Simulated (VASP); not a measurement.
# SnO (P4/nmm) in VASP: relaxation of cell and atoms with PBE

Aim: the relaxation of cell and atoms of SnO with PBE.

Everything below comes from runs of VASP 6.6.1. Logs are shortened: lines on timing, memory, paths and dates and some standing lists are left out, and cuts for length are marked.

## Step 1: The cell of the first run

Symmetry: P4/nmm, No. 129, tetragonal system. Conventional cell: a = 3.866 Å, b = 3.866 Å, c = 5.140 Å, α = 90.00°, β = 90.00°, γ = 90.00°. Sn (site symmetry 4mm) has 4 O at 2.25 Å within 3.0 Å. Within 3.0 Å of O (site symmetry -4m2) lie 4 Sn at 2.25 Å and 4 O at 2.73 Å.

## Step 2: Relaxation of cell and atoms, PBE

INCAR

```
SYSTEM = SnO
PREC = Accurate
ENCUT = 600
EDIFF = 1E-7
ISMEAR = 0
SIGMA = 0.02
LREAL = .FALSE.
LASPH = .TRUE.
NELM = 80
ALGO = Normal
ISIF = 3
LWAVE = .FALSE.
LCHARG = .FALSE.
GGA = PE
IBRION = 2
NSW = 100
EDIFFG = -0.01
```

KPOINTS

```
regular mesh
0
G
  10 10 8
  0 0 0
```

POSCAR

```
SnO
1.0
    3.8661367201      0.0000000000      0.0000000000
    0.0000000000      3.8661367201      0.0000000000
    0.0000000000      0.0000000000      5.1402073780
Sn O
2 2
Direct
    0.5000000000      0.0000000000      0.7258536862
    0.0000000000      0.5000000000      0.2741463138
    0.5000000000      0.5000000000      0.5000000000
    0.0000000000      0.0000000000      0.5000000000
```

Potentials or basis: VASP PAW PBE potentials, release 64 (Sn_d, O).

On the command line:

```bash
> cat potpaw_PBE.64/Sn_d/POTCAR potpaw_PBE.64/O/POTCAR > POTCAR
> mpirun -np 1 vasp_std > vasp.out
```

OUTCAR:

```text
SYSTEM = SnO
   PREC = Accurate
   ENCUT = 600
   EDIFF = 1E-7
   ISMEAR = 0
   LREAL = .FALSE.
   LASPH = .TRUE.
   NELM = 80
   ISIF = 3
   GGA = PE
   IBRION = 2
   NSW = 100
   EDIFFG = -0.01

 ion  position               nearest neighbor table
   1  0.500  0.000  0.726-   3 2.25   4 2.25   3 2.25   4 2.25   2 3.59   2 3.59   2 3.59   2 3.59

   2  0.000  0.500  0.274-   3 2.25   4 2.25   4 2.25   3 2.25   1 3.59   1 3.59   1 3.59   1 3.59

   3  0.500  0.500  0.500-   1 2.25   2 2.25   1 2.25   2 2.25
   4  0.000  0.000  0.500-   1 2.25   2 2.25   2 2.25   1 2.25

  LATTYP: Found a simple tetragonal cell.
 ALAT       =     3.8661367201
 C/A-ratio  =     1.3295461982

  Lattice vectors:

 A1 = (   3.8661367201,   0.0000000000,   0.0000000000)
 A2 = (   0.0000000000,   3.8661367201,   0.0000000000)
 A3 = (   0.0000000000,   0.0000000000,   5.1402073780)

Analysis of symmetry for initial positions (statically):
=====================================================================
 Subroutine PRICEL returns:
 Original cell was already a primitive cell.

 Routine SETGRP: Setting up the symmetry group for a
 simple tetragonal supercell.

 Subroutine GETGRP returns: Found 16 space group operations
 (whereof  8 operations were pure point group operations)
 out of a pool of 16 trial point group operations.

The static configuration has the point symmetry D_2d.
 The point group associated with its full space group is D_4h.

Analysis of symmetry for dynamics (positions and initial velocities):
=====================================================================
 Subroutine PRICEL returns:
 Original cell was already a primitive cell.

 Routine SETGRP: Setting up the symmetry group for a
 simple tetragonal supercell.

 Subroutine GETGRP returns: Found 16 space group operations
 (whereof  8 operations were pure point group operations)
 out of a pool of 16 trial point group operations.

The dynamic configuration has the point symmetry D_2d.
 The point group associated with its full space group is D_4h.

 Subroutine INISYM returns: Found 16 space group operations
[... 111 lines left out ...]
   PSTRESS=    0.0 pullay stress
   NELECT =      40.0000    total number of electrons
   NUPDOWN=      -1.0000    fix difference up-down
   EMIN   =  10.00;   EMAX   =-10.00  energy-range for DOS
   EFERMI =   0.00;   METHOD = LEGACY
   ISMEAR =     0;   SIGMA  =   0.02  broadening in eV -4-tet -1-fermi 0-gaus
   EFERMI_NEDOS =   21; number of points for ismear=-14 and -15
   IALGO  =     38    algorithm
   IMIX   =      4    mixing-type and parameters
     AMIX     =   0.40;   BMIX     =  1.00
     AMIX_MAG =   1.60;   BMIX_MAG =  1.00
  volume/ion in A,a.u.               =      19.21       129.62
  Fermi-wavevector in a.u.,A,eV,Ry     =   1.316992  2.488754 23.598869  1.734468
  Thomas-Fermi vector in A             =   2.447065
   LORBIT       =      0    0 simple, 1 ext, 2 COOP (PROOUT), +10 PAW based schemes
   GGA     = PE    functional components
   LHFCALC =     F    Hartree Fock is set to
   AEXX    =    0.0000 exact exchange contribution
   IVDW    =     0    specifies the selected vdW correction
   LEPSILON=     F    determine dielectric tensor
   LRPA    =     F    only Hartree local field effects (RPA)
 conjugate gradient relaxation of ions
 non-spin polarized calculation
 Gauss-broadening in eV      SIGMA  =   0.02
  energy-cutoff  :      600.00
  volume of cell :       76.83
 maximum number of plane-waves:      2588
 NGX is ok and might be reduce to    32

--------------------------------------- Ionic step        1  -------------------------------------------

 number of electron      39.9999991 magnetization

 Free energy of the ion-electron system (eV)
  ---------------------------------------------------
  ext. energy  EPLUGINS =         0.00000000
  ---------------------------------------------------
  free energy    TOTEN  =       -22.72967634 eV

  energy without entropy =      -22.72967634  energy(sigma->0) =      -22.72967634

------------------------ aborting loop because EDIFF is reached ----------------------------------------

  FORCE on cell =-STRESS in cart. coord.  units (eV):
  Direction    XX          YY          ZZ          XY          YZ          ZX
  --------------------------------------------------------------------------------------
  -------------------------------------------------------------------------------------
  Total        0.0565516      0.0565516     -0.0146568      0.0000000      0.0000000      0.0000000
  in kB        1.1792893      1.1792893     -0.3056436      0.0000000      0.0000000      0.0000000
  external PRESSURE =       0.6843116 kB  Pullay stress =       0.0000000 kB
[... 95 lines left out ...]
  FREE ENERGIE OF THE ION-ELECTRON SYSTEM (eV)
  ---------------------------------------------------
  free  energy   TOTEN  =       -22.7300399677 eV

  energy  without entropy=      -22.7300399677  energy(sigma->0) =      -22.73003997

[... ionic steps 4 to 8 ...]

--------------------------------------- Ionic step        9  -------------------------------------------

 number of electron      39.9999994 magnetization

------------------------ aborting loop because EDIFF is reached ----------------------------------------
[... 71 lines left out ...]
--------------------------------------- Ionic step       11  -------------------------------------------

 number of electron      39.9999995 magnetization

 Free energy of the ion-electron system (eV)
  ---------------------------------------------------
  ext. energy  EPLUGINS =         0.00000000
  ---------------------------------------------------
  free energy    TOTEN  =       -22.73223961 eV

  energy without entropy =      -22.73223961  energy(sigma->0) =      -22.73223961

 E-fermi :   6.3150     XC(G=0):  -9.8739

 val. band max:        6.2316922409   @ k =   0.0000   0.0000   0.0000
 cond. band min:       6.6578774097   @ k =   0.5000   0.5000   0.0000
 fundamental gap:      0.4261851687
 Fermi energy:         6.3150486402

 k-point     1 :       0.0000    0.0000    0.0000
  band No.  band energies     occupation
      1     -15.5243      2.00000
      2     -15.1646      2.00000
      3     -15.1600      2.00000
      4     -15.1600      2.00000
      5     -15.1309      2.00000
      6     -15.1161      2.00000
[... 637 lines left out ...]
     23      10.8723      0.00000
     24      11.2422      0.00000

 [... further k-points ...]
[... 5 lines left out ...]
  --------------------------------------------------------------------------------------
  -------------------------------------------------------------------------------------
  Total        0.0215145      0.0215145      0.0033079      0.0000000      0.0000000      0.0000000
  in kB        0.4585204      0.4585204      0.0704976      0.0000000      0.0000000      0.0000000
  external PRESSURE =       0.3291795 kB  Pullay stress =       0.0000000 kB
[... 19 lines left out ...]
  FREE ENERGIE OF THE ION-ELECTRON SYSTEM (eV)
  ---------------------------------------------------
  free  energy   TOTEN  =       -22.7322396118 eV

  energy  without entropy=      -22.7322396118  energy(sigma->0) =      -22.73223961

 reached required accuracy - stopping structural energy minimisation
```

Wall time 8.3 min (1 thread of Intel Xeon 6975P-C (Granite Rapids), shared host); peak memory 0.35 GiB.

What came out:

```yaml
Free_energy: -22.7322 eV
Relaxed_volume: 18.79 Å³/atom
Relaxed_cell: a = 3.866 Å, b = 3.866 Å, c = 5.029 Å, α = 90.00°, β = 90.00°, γ = 90.00°
Space_group_after_relaxing_to_0.1_Å: P4/nmm (No. 129)
Energy_gained_by_relaxing: 0.6 meV/atom
Ionic_steps: 11
Pressure_after_relaxing: 0.0 GPa
Band_gap_on_the_k_mesh: 0.43 eV (least direct gap 1.94 eV)
```

Forces in eV/Å, atoms in the order of the input:
```
Sn   0.000  0.000 -0.002
Sn   0.000  0.000  0.002
O    0.000  0.000  0.000
O    0.000  0.000  0.000
```

The path:
| step | energy change (eV) | largest force (eV/Å) | pressure (GPa) | volume (Å³) |
| --- | --- | --- | --- | --- |
| 1 | 0.0000 | 0.0871 | 0.07 | 76.83 |
| 2 | -0.0004 | 0.0018 | -0.27 | 76.92 |
| 3 | -0.0004 | 0.0100 | -0.23 | 76.91 |
| 4 | -0.0008 | 0.0066 | -0.18 | 76.68 |
| 5 | -0.0017 | 0.0038 | 0.03 | 75.97 |
| 6 | -0.0008 | 0.0244 | 0.46 | 74.58 |
| 7 | -0.0018 | 0.0061 | 0.14 | 75.62 |
| 8 | -0.0022 | 0.0186 | 0.06 | 75.52 |
| 9 | -0.0025 | 0.0419 | -0.10 | 75.31 |
| 10 | -0.0025 | 0.0124 | 0.08 | 75.13 |
| 11 | -0.0026 | 0.0023 | 0.03 | 75.18 |

Final structure:
```yaml
crystal:
  lattice:
    - [3.86642, 0.00000, 0.00000]
    - [0.00000, 3.86642, 0.00000]
    - [0.00000, 0.00000, 5.02881]
  atoms:
    - { symbol: Sn, position: [0.50000, 0.00000, 0.73124] }
    - { symbol: Sn, position: [0.00000, 0.50000, 0.26876] }
    - { symbol: O, position: [0.50000, 0.50000, 0.50000] }
    - { symbol: O, position: [0.00000, 0.00000, 0.50000] }
```

Caveat: semilocal functionals underestimate gaps, and a narrow one can read as zero; spin-orbit coupling is left out, which moves the levels of the heavy elements. A hybrid or GW would open this gap; PBE tends to underestimate it.
